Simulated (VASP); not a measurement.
Write the native input for VASP 6.6.1 that does the following.

```yaml
Task: single point
Functional: PBE
Potentials_or_basis: VASP PAW PBE potentials, release 64 (Ra_sv, B)
Cutoff: 500 eV
k_mesh: 6 × 6 × 4
Occupations: gaussian, width 0.05 eV
Spin: no spin polarisation
Dipole_correction: no
Further_INCAR_settings: ALGO = Normal; EDIFF = 1e-06; NBANDS = 14
```

The structure of RaB lies in POSCAR:

```
RaB
1.0
    4.3189730249      0.0000000000      0.0000000000
   -2.1594865125      3.7403403578      0.0000000000
    0.0000000000      0.0000000000      3.8624469643
Ra B
1 1
Direct
    0.0000000000      0.0000000000      0.0000000000
    0.6666666667      0.3333333333      0.5000000000
```

One way to write it, as run:

INCAR

```
PREC = Accurate ; ENCUT = 500
EDIFF = 1E-6 ; ISMEAR = 0
SIGMA = 0.05 ; LREAL = F
LASPH = T ; NELM = 120
ALGO = Normal ; ISIF = 2
LWAVE = F ; LCHARG = F
GGA = PE ; NBANDS = 14
GGA_COMPAT = F
```

KPOINTS

```
regular mesh
0
Gamma
  6 6 4
```

Potentials or basis: VASP PAW PBE potentials, release 64 (Ra_sv, B).

The run is started by

```console
$ cat potpaw_PBE.64/Ra_sv/POTCAR potpaw_PBE.64/B/POTCAR > POTCAR
$ mpirun -np 1 vasp_std > vasp.out
```

It gave:

```
Pressure               : 0.0 GPa
Band gap on the k mesh : zero (an odd number of electrons rules out a gap without spin polarisation)
```

Caveat: the k points lie up to 0.41 Å⁻¹ apart, too coarse for converged energies and pressures of a metal; spin-orbit coupling is left out, which moves the levels of the heavy elements; an odd number of electrons without spin polarisation forces a metal; a magnetic or distorted state may lie lower.

It took 31 s on 1 thread of Intel Xeon 8259CL, on a shared host, peak memory 0.19 GiB.
